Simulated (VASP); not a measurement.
# PbF2 in VASP: notebook

The runs below take PbF2 through single point, with PBE.

Everything below comes from runs of VASP 6.6.1. Logs are shortened: lines on timing, memory, paths and dates and some standing lists are left out, and cuts for length are marked.

**1. The cell of the first run**

Symmetry: Fm-3m, No. 225, cubic system. Conventional cell: a = 5.916 Å, b = 5.916 Å, c = 5.916 Å, α = 90.00°, β = 90.00°, γ = 90.00°. Within 3.4 Å of Pb (site symmetry m-3m) lie 8 F at 2.56 Å. F (site symmetry -43m) has 4 Pb at 2.56 Å and 6 F at 2.96 Å within 3.4 Å.

**2. Single point, PBE, collinear spin, zero start**

INCAR reads:

```
ALGO = Normal ; EDIFF = 1E-6
ENCUT = 600 ; GGA = PE
GGA_COMPAT = F ; ISIF = 2
ISMEAR = 0 ; ISPIN = 2
LASPH = T ; LCHARG = F
LORBIT = 11 ; LREAL = F
LWAVE = F ; MAGMOM = 0 0 0
NBANDS = 25 ; NELM = 200
PREC = Accurate ; SIGMA = 0.1
```

KPOINTS reads:

```
k-points
0
Gamma
  4 4 4
```

POSCAR reads:

```
PbF2
1.0
    0.0000000000      2.9579484323      2.9579484323
    2.9579484323      0.0000000000      2.9579484323
    2.9579484323      2.9579484323      0.0000000000
Pb F
1 2
Direct
    0.0000000000      0.0000000000      0.0000000000
    0.7500000000      0.7500000000      0.7500000000
    0.2500000000      0.2500000000      0.2500000000
```

Potentials or basis: VASP PAW PBE potentials, release 64 (Pb_d, F).

Command:

```
cat potpaw_PBE.64/Pb_d/POTCAR potpaw_PBE.64/F/POTCAR > POTCAR
mpirun -np 1 vasp_std > vasp.out
```

OUTCAR:

```text
EDIFF = 1E-6
   ENCUT = 600
   GGA = PE
   ISIF = 2
   ISMEAR = 0
   ISPIN = 2
   LASPH = T
   LORBIT = 11
   LREAL = F
   NELM = 200
   PREC = Accurate

 ion  position               nearest neighbor table
   1  0.000  0.000  0.000-   2 2.56   3 2.56   2 2.56   2 2.56   3 2.56   2 2.56   3 2.56   3 2.56

   2  0.750  0.750  0.750-   1 2.56   1 2.56   1 2.56   1 2.56
   3  0.250  0.250  0.250-   1 2.56   1 2.56   1 2.56   1 2.56

  LATTYP: Found a face centered cubic cell.
 ALAT       =     5.9158968646

  Lattice vectors:

 A1 = (   0.0000000000,   2.9579484323,   2.9579484323)
 A2 = (   2.9579484323,   0.0000000000,   2.9579484323)
 A3 = (   2.9579484323,   2.9579484323,   0.0000000000)

Analysis of symmetry for initial positions (statically):
=====================================================================
 Subroutine PRICEL returns:
 Original cell was already a primitive cell.

 Routine SETGRP: Setting up the symmetry group for a
 face centered cubic supercell.

 Subroutine GETGRP returns: Found 48 space group operations
 (whereof 48 operations were pure point group operations)
 out of a pool of 48 trial point group operations.

The static configuration has the point symmetry O_h .

Analysis of symmetry for dynamics (positions and initial velocities):
=====================================================================
 Subroutine PRICEL returns:
 Original cell was already a primitive cell.

 Routine SETGRP: Setting up the symmetry group for a
 face centered cubic supercell.

 Subroutine GETGRP returns: Found 48 space group operations
 (whereof 48 operations were pure point group operations)
 out of a pool of 48 trial point group operations.

The dynamic configuration has the point symmetry O_h .

Analysis of structural, dynamic, and magnetic symmetry:
=====================================================================
 Subroutine PRICEL returns:
 Original cell was already a primitive cell.

 Routine SETGRP: Setting up the symmetry group for a
 face centered cubic supercell.

 Subroutine GETGRP returns: Found 48 space group operations
 (whereof 48 operations were pure point group operations)
 out of a pool of 48 trial point group operations.

The overall configuration has the point symmetry O_h .

 Subroutine INISYM returns: Found 48 space group operations
 (whereof 48 operations are pure point group operations),
 and found     1 'primitive' translations

----------------------------------------------------------------------------------------

                                     Primitive cell

  volume of cell :      51.7609

  direct lattice vectors                    reciprocal lattice vectors
     0.000000000  2.957948432  2.957948432    -0.169036077  0.169036077  0.169036077
     2.957948432  0.000000000  2.957948432     0.169036077 -0.169036077  0.169036077
     2.957948432  2.957948432  0.000000000     0.169036077  0.169036077 -0.169036077

  length of vectors
     4.183170790  4.183170790  4.183170790     0.292779074  0.292779074  0.292779074

  position of ions in fractional coordinates (direct lattice)
     0.000000000  0.000000000  0.000000000
     0.750000000  0.750000000  0.750000000
     0.250000000  0.250000000  0.250000000

  ion indices of the primitive-cell ions
   primitive index   ion index
                 1           1
                 2           2
                 3           3

----------------------------------------------------------------------------------------

 KPOINTS: k-points

Automatic generation of k-mesh.
 Grid dimensions read from file:
 generate k-points for:    4    4    4

 Generating k-lattice:

  Cartesian coordinates                     Fractional coordinates (reciprocal lattice)
    -0.042259019  0.042259019  0.042259019     0.250000000  0.000000000  0.000000000
     0.042259019 -0.042259019  0.042259019     0.000000000  0.250000000  0.000000000
     0.042259019  0.042259019 -0.042259019     0.000000000  0.000000000  0.250000000

  Length of vectors
     0.073194769  0.073194769  0.073194769

  Shift w.r.t. Gamma in fractional coordinates (k-lattice)
     0.000000000  0.000000000  0.000000000

 Subroutine IBZKPT returns following result:
 ===========================================

 Found      8 irreducible k-points:

 Following reciprocal coordinates:
            Coordinates               Weight
  0.000000  0.000000  0.000000      1.000000
  0.250000  0.000000  0.000000      8.000000
  0.500000  0.000000  0.000000      4.000000
  0.250000  0.250000  0.000000      6.000000
  0.500000  0.250000  0.000000     24.000000
 -0.250000  0.250000  0.000000     12.000000
  0.500000  0.500000  0.000000      3.000000
 -0.250000  0.500000  0.250000      6.000000
   k-points           NKPTS =      8   k-points in BZ     NKDIM =      8   number of bands    NBANDS=     25
   number of dos      NEDOS =    301   number of ions     NIONS =      3
   total plane-waves  NPLWV =  46656
   dimension x,y,z NGX =    36 NGY =   36 NGZ =   36
   dimension x,y,z NGXF=    72 NGYF=   72 NGZF=   72
   ions per type =               1   2
   NGX,Y,Z   is equivalent  to a cutoff of  14.31, 14.31, 14.31 a.u.
   NGXF,Y,Z  is equivalent  to a cutoff of  28.61, 28.61, 28.61 a.u.
 SYSTEM =  unknown system
   PREC   = accura    normal or accurate (medium, high low for compatibility)
   ISTART =      0    job   : 0-new  1-cont  2-samecut
   ICHARG =      2    charge: 1-file 2-atom 10-const
   ISPIN  =      2    spin polarized calculation?
   LNONCOLLINEAR =      F non collinear calculations
   LSORBIT =      F    spin-orbit coupling
   LASPH  =      T    aspherical Exc in radial PAW
   ENCUT  =  600.0 eV  44.10 Ry    6.64 a.u.   8.35  8.35  8.35*2*pi/ulx,y,z
   NELM   =    200;   NELMIN=  2; NELMDL= -5     # of ELM steps
   EDIFF  = 0.1E-05   stopping-criterion for ELM
   LREAL  =      F    real-space projection
   EDIFFG = 0.1E-04   stopping-criterion for IOM
   NSW    =      0    number of steps for IOM
   IBRION =     -1    ionic relax: 0-MD 1-quasi-New 2-CG
   NFREE  =      0    steps in history (QN), initial steepest desc. (CG)
   ISIF   =      2    stress and relaxation
   ISYM   =      2    0-nonsym 1-usesym 2-fastsym
   POTIM  = 0.5000    time-step for ionic-motion
   TEBEG  =    0.0;   TEEND  =   0.0 temperature during run
   PSTRESS=    0.0 pullay stress
   NELECT =      28.0000    total number of electrons
   NUPDOWN=      -1.0000    fix difference up-down
   EMIN   =  10.00;   EMAX   =-10.00  energy-range for DOS
   EFERMI =   0.00;   METHOD = LEGACY
   ISMEAR =     0;   SIGMA  =   0.10  broadening in eV -4-tet -1-fermi 0-gaus
   EFERMI_NEDOS =   21; number of points for ismear=-14 and -15
   IALGO  =     38    algorithm
   IMIX   =      4    mixing-type and parameters
     AMIX     =   0.40;   BMIX     =  1.00
     AMIX_MAG =   1.60;   BMIX_MAG =  1.00
  volume/ion in A,a.u.               =      17.25       116.43
  Fermi-wavevector in a.u.,A,eV,Ry     =   1.333911  2.520727 24.209105  1.779319
  Thomas-Fermi vector in A             =   2.462733
   LORBIT       =     11    0 simple, 1 ext, 2 COOP (PROOUT), +10 PAW based schemes
   GGA     = PE    functional components
   LHFCALC =     F    Hartree Fock is set to
   AEXX    =    0.0000 exact exchange contribution
   IVDW    =     0    specifies the selected vdW correction
   LEPSILON=     F    determine dielectric tensor
   LRPA    =     F    only Hartree local field effects (RPA)
 spin polarized calculation
 Gauss-broadening in eV      SIGMA  =   0.10
  energy-cutoff  :      600.00
  volume of cell :       51.76
 maximum number of plane-waves:      1759
 NGX is ok and might be reduce to    36

 number of electron      28.0000009 magnetization       0.0000000

 number of electron      28.0000009 magnetization      -0.0000000

 Free energy of the ion-electron system (eV)
  ---------------------------------------------------
  ext. energy  EPLUGINS =         0.00000000
  ---------------------------------------------------
  free energy    TOTEN  =       -14.33180540 eV

  energy without entropy =      -14.33180540  energy(sigma->0) =      -14.33180540

 E-fermi :   2.4987     XC(G=0):  -9.4350

 val. band max:        1.9597924146   @ k =  -0.2500   0.5000   0.2500
 cond. band min:       6.3756682516   @ k =   0.5000   0.5000   0.0000
 fundamental gap:      4.4158758371
 Fermi energy:         2.4987414008

 spin component 1

 k-point     1 :       0.0000    0.0000    0.0000
  band No.  band energies     occupation
      1     -19.1857      1.00000
      2     -18.5563      1.00000
      3     -12.4843      1.00000
      4     -12.4843      1.00000
      5     -12.4843      1.00000
      6     -12.4252      1.00000
[... 17 lines left out ...]
     24      19.5641      0.00000
     25      19.5641      0.00000
[... 172 lines left out ...]
      2     -18.8480      1.00000
      3     -12.4465      1.00000
      4     -12.4152      1.00000
      5     -12.3940      1.00000
      6     -12.3235      1.00000
[... 17 lines left out ...]
     24      23.8394      0.00000
     25      24.1409      0.00000
 Fermi energy:         2.4987414008

 spin component 2

 k-point     1 :       0.0000    0.0000    0.0000
  band No.  band energies     occupation
      1     -19.1857      1.00000
      2     -18.5563      1.00000
      3     -12.4843      1.00000
      4     -12.4843      1.00000
      5     -12.4843      1.00000
      6     -12.4251      1.00000
[... 17 lines left out ...]
     24      19.5641      0.00000
     25      19.5641      0.00000
[... 173 lines left out ...]
      3     -12.4465      1.00000
      4     -12.4152      1.00000
      5     -12.3940      1.00000
      6     -12.3235      1.00000
[... 17 lines left out ...]
     24      23.8394      0.00000
     25      24.1402      0.00000

------------------------ aborting loop because EDIFF is reached ----------------------------------------

  FORCE on cell =-STRESS in cart. coord.  units (eV):
  Direction    XX          YY          ZZ          XY          YZ          ZX
  --------------------------------------------------------------------------------------
  -------------------------------------------------------------------------------------
  Total        0.9366032      0.9366032      0.9366032      0.0000000      0.0000000      0.0000000
  in kB       28.9910809     28.9910809     28.9910809      0.0000000      0.0000000      0.0000000
  external PRESSURE =      28.9910809 kB  Pullay stress =       0.0000000 kB

 VOLUME and BASIS-vectors are now :
 -----------------------------------------------------------------------------
  energy-cutoff  :      600.00
  volume of cell :       51.76
      direct lattice vectors                 reciprocal lattice vectors
     0.000000000  2.957948432  2.957948432    -0.169036077  0.169036077  0.169036077
     2.957948432  0.000000000  2.957948432     0.169036077 -0.169036077  0.169036077
     2.957948432  2.957948432  0.000000000     0.169036077  0.169036077 -0.169036077

 POSITION                                       TOTAL-FORCE (eV/Angst)
 -----------------------------------------------------------------------------------
      0.00000      0.00000      0.00000        -0.000000      0.000000      0.000000
      4.43692      4.43692      4.43692        -0.000000     -0.000000     -0.000000
      1.47897      1.47897      1.47897         0.000000     -0.000000     -0.000000
 -----------------------------------------------------------------------------------
    total drift:                                0.000000      0.000000      0.000000

  FREE ENERGIE OF THE ION-ELECTRON SYSTEM (eV)
  ---------------------------------------------------
  free  energy   TOTEN  =       -14.3318054042 eV

  energy  without entropy=      -14.3318054042  energy(sigma->0) =      -14.33180540

 total charge

# of ion       s       p       d       tot
------------------------------------------
    1        1.556   0.288   9.867  11.711
    2        1.738   4.330   0.000   6.067
    3        1.738   4.330   0.000   6.067
--------------------------------------------------
tot          5.031   8.947   9.867  23.846

 magnetization (x)

# of ion       s       p       d       tot
------------------------------------------
    1        0.000  -0.000  -0.000   0.000
    2       -0.000  -0.000   0.000  -0.000
    3       -0.000  -0.000   0.000  -0.000
--------------------------------------------------
tot          0.000  -0.000  -0.000  -0.000
```

Wall time 56 s (1 thread of Intel Xeon 8259CL, shared host); peak memory 0.24 GiB.

Results:

* Free energy: -14.3318 eV
* Pressure: 2.9 GPa
* Band gap on the k mesh: 4.42 eV (least direct gap 4.56 eV)
* Net moment: 0.00 μB per cell
* Valence electrons inside the program's atomic spheres: Pb 11.71; F 6.07

Caveat: the k points lie up to 0.46 Å⁻¹ apart; spin-orbit coupling is left out, which moves the levels of the heavy elements. A k mesh can miss the band edges.

**3. Single point, PBE**

INCAR reads:

```
SYSTEM = PbF2
PREC = Accurate
ENCUT = 600
EDIFF = 1E-6
ISMEAR = 0
SIGMA = 0.1
LREAL = .FALSE.
LASPH = .TRUE.
NELM = 120
ALGO = Normal
ISIF = 2
LWAVE = .FALSE.
LCHARG = .FALSE.
GGA = PE
NBANDS = 21
GGA_COMPAT = .FALSE.
```

KPOINTS reads:

```
Automatic mesh
0
G
  4 4 4
  0 0 0
```

Edit POSCAR of step 2 so:

```diff
@@ -10,2 +10,2 @@
     0.7500000000      0.7500000000      0.7500000000
-    0.2500000000      0.2500000000      0.2500000000
+    0.2584518039      0.2584518039      0.2415481961
```

Potentials or basis: VASP PAW PBE potentials, release 64 (Pb_d, F).

Command:

```
cat potpaw_PBE.64/Pb_d/POTCAR potpaw_PBE.64/F/POTCAR > POTCAR
mpirun -np 1 vasp_std > vasp.out
```

OUTCAR:

```text
SYSTEM = PbF2
   PREC = Accurate
   ENCUT = 600
   EDIFF = 1E-6
   ISMEAR = 0
   LREAL = .FALSE.
   LASPH = .TRUE.
   NELM = 120
   ISIF = 2
   GGA = PE

 ion  position               nearest neighbor table
   1  0.000  0.000  0.000-   3 2.53   3 2.53   2 2.56   2 2.56   2 2.56   2 2.56   3 2.59   3 2.59

   2  0.750  0.750  0.750-   1 2.56   1 2.56   1 2.56   1 2.56
   3  0.258  0.258  0.242-   1 2.53   1 2.53   1 2.59   1 2.59

  LATTYP: Found a face centered cubic cell.
 ALAT       =     5.9158968646

  Lattice vectors:

 A1 = (   0.0000000000,   2.9579484323,   2.9579484323)
 A2 = (   2.9579484323,   0.0000000000,   2.9579484323)
 A3 = (   2.9579484323,   2.9579484323,   0.0000000000)

Analysis of symmetry for initial positions (statically):
=====================================================================
 Subroutine PRICEL returns:
 Original cell was already a primitive cell.

 Routine SETGRP: Setting up the symmetry group for a
 face centered cubic supercell.

[... 158 lines left out ...]
  free energy    TOTEN  =       -14.32840207 eV

  energy without entropy =      -14.32840207  energy(sigma->0) =      -14.32840207

 E-fermi :   2.4230     XC(G=0):  -9.4348

 val. band max:        1.9676034375   @ k =   0.5000   0.0000   0.0000
 cond. band min:       6.3731289992   @ k =   0.0000   0.5000   0.5000
 fundamental gap:      4.4055255617
 Fermi energy:         2.4229561866

 k-point     1 :       0.0000    0.0000    0.0000
  band No.  band energies     occupation
      1     -19.1873      2.00000
      2     -18.5567      2.00000
      3     -12.4863      2.00000
      4     -12.4832      2.00000
      5     -12.4816      2.00000
      6     -12.4243      2.00000
[... 421 lines left out ...]
     20      18.1275      0.00000
     21      18.1955      0.00000

------------------------ aborting loop because EDIFF is reached ----------------------------------------

  FORCE on cell =-STRESS in cart. coord.  units (eV):
  Direction    XX          YY          ZZ          XY          YZ          ZX
  --------------------------------------------------------------------------------------
  -------------------------------------------------------------------------------------
  Total        0.9492225      0.9492225      0.9565652     -0.1564545      0.0000000      0.0000000
  in kB       29.3816923     29.3816923     29.6089745     -4.8428035      0.0000000      0.0000000
  external PRESSURE =      29.4574530 kB  Pullay stress =       0.0000000 kB

 VOLUME and BASIS-vectors are now :
 -----------------------------------------------------------------------------
  energy-cutoff  :      600.00
  volume of cell :       51.76
      direct lattice vectors                 reciprocal lattice vectors
     0.000000000  2.957948432  2.957948432    -0.169036077  0.169036077  0.169036077
     2.957948432  0.000000000  2.957948432     0.169036077 -0.169036077  0.169036077
     2.957948432  2.957948432  0.000000000     0.169036077  0.169036077 -0.169036077

 POSITION                                       TOTAL-FORCE (eV/Angst)
 -----------------------------------------------------------------------------------
      0.00000      0.00000      0.00000         0.000000      0.000000      0.043533
      4.43692      4.43692      4.43692         0.000000      0.000000      0.092429
      1.47897      1.47897      1.52897         0.000000      0.000000     -0.135962
 -----------------------------------------------------------------------------------
    total drift:                               -0.000000     -0.000000     -0.000202

  FREE ENERGIE OF THE ION-ELECTRON SYSTEM (eV)
  ---------------------------------------------------
  free  energy   TOTEN  =       -14.3284020681 eV

  energy  without entropy=      -14.3284020681  energy(sigma->0) =      -14.32840207
```

stdout:

```text
POSCAR found type information on POSCAR PbF
 POSCAR found :  2 types and       3 ions
 scaLAPACK will be used
 LDA part: xc-table for (Slater+PW92), standard interpolation
 POSCAR, INCAR and KPOINTS ok, starting setup
 FFT: planning ... GRIDC
 FFT: planning ... GRID_SOFT
 FFT: planning ... GRID
 WAVECAR not read
 entering main loop
```

Run time: 41 s. Hardware: 1 thread of Intel Xeon 8259CL, shared host; peak memory 0.21 GiB.

Results:

```yaml
Free_energy: -14.3284 eV
Pressure: 2.9 GPa
Largest_force: 0.136 eV/Å
Band_gap_on_the_k_mesh: 4.41 eV (least direct gap 4.56 eV)
```

Forces in eV/Å, atoms in the order of the input:
```
Pb   0.000  0.000  0.044
F    0.000  0.000  0.092
F    0.000  0.000 -0.136
```

Levels at points of the mesh, in eV from the valence-band top:
```tsv
k point	band 10	band 11	band 12	band 13	band 14	band 15	band 16	band 17	band 18	band 19
(0.00, 0.00, 0.00)	-2.52	-2.52	-2.06	-2.02	-1.99	6.70	6.77	6.85	10.65	15.14
(0.50, 0.00, 0.00)	-2.79	-2.69	-2.20	-2.15	0.00	5.05	7.58	7.77	13.22	13.63
(0.00, 0.00, 0.50)	-2.78	-2.66	-2.23	-2.18	-0.09	4.98	7.59	7.79	13.23	13.67
(0.50, 0.50, 0.00)	-3.59	-1.60	-1.60	-1.59	-0.16	4.41	7.84	7.99	8.94	14.22
(0.00, 0.50, 0.50)	-3.61	-1.62	-1.59	-1.58	-0.15	4.41	7.91	7.92	8.95	14.21
```

Caveat: the k points lie up to 0.46 Å⁻¹ apart; spin-orbit coupling is left out, which moves the levels of the heavy elements.

(Part 1 of 2 ends here.)
